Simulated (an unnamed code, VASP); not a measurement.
**Two plane-wave programs on Cu**

File INCAR:

```
  PREC = Accurate
  ENCUT = 600
  EDIFF = 1E-6
  ISMEAR = 0
  SIGMA = 0.1
  LREAL = False
  LASPH = True
  NELM = 80
  ALGO = Normal
  ISIF = 3
  LWAVE = False
  LCHARG = False
  GGA = CA
  IBRION = 2
  NSW = 100
  EDIFFG = -0.005
```

The input KPOINTS:

```
regular mesh
0
Gamma
  20 20 20
```

POSCAR

```
Cu
1.0
    0.0000000000      1.7593401034      1.7593401034
    1.7593401034      0.0000000000      1.7593401034
    1.7593401034      1.7593401034      0.0000000000
Cu
1
Direct
    0.0000000000      0.0000000000      0.0000000000
```

Input for the unnamed code:

```yaml
crystal:
  lattice:
    - [0.0, 1.7593401034, 1.7593401034]
    - [1.7593401034, 0.0, 1.7593401034]
    - [1.7593401034, 1.7593401034, 0.0]
  atoms:
    - { symbol: Cu, position: [0.0, 0.0, 0.0] }
basis:
  ecutwfc: 420
kpoints:
  mp_grid: { grid: [20, 20, 20] }
hamiltonian:
  xc: lda
  pseudopotentials: { kind: paw, paw: { folder: soft_1 } }
scf:
  occupations: { method: gaussian, width: 0.1 }
output:
  forces: true
  stress: true
  eigenvalues: true
relax:
  adjacent_minimum: "off"
  f_tol: 0.005
  max_steps: 80
  cell: { stress_tol: 0.05 }
```

Alike in both runs: task relaxation of cell and atoms; functional LDA; k mesh 20 × 20 × 20; occupations gaussian, width 0.1 eV; no spin polarisation.

|  | VASP | unnamed code |
| --- | --- | --- |
| version | VASP 6.6.1 | unnamed code |
| potentials or method | VASP PAW LDA potentials, release 64 (Cu), cutoff 600 eV | scalar-relativistic, plane waves, PAW |
| valence electrons in the cell | 11 | 19 |

```csv
,VASP,unnamed code,unnamed code less VASP
"gap on the k mesh at the Fermi level, each at its own relaxed structure (eV)",none,none,-
relaxed volume (Å³/atom),10.94,10.88,-0.054
relaxed cell length with the largest relative difference (Å),2.492,2.488,-0.0041
```

LDA's correlation is that of Perdew and Zunger in VASP and of Perdew and Wang (1992) in the unnamed code. A gap of «none» marks a metal or a gap that the smearing closes. VASP's potentials hold 11 valence electrons a cell and the unnamed code's 19, so a difference there can come from the potentials and not from the codes.

How long it took:

- unnamed code: 5.3 s of wall time on 4 threads of an Arm Neoverse N1, started by `dft run input.yaml --threads 4 --pin off --max-ram 12288MiB --backend cpu --events-out ev --progress --plain --runs-dir out`.

Each run was timed once on a host shared with other jobs, which can slow it. The unnamed code's time covers its whole relaxation, of 4 steps. The unnamed code was a development build. These times show the scale of the cost.
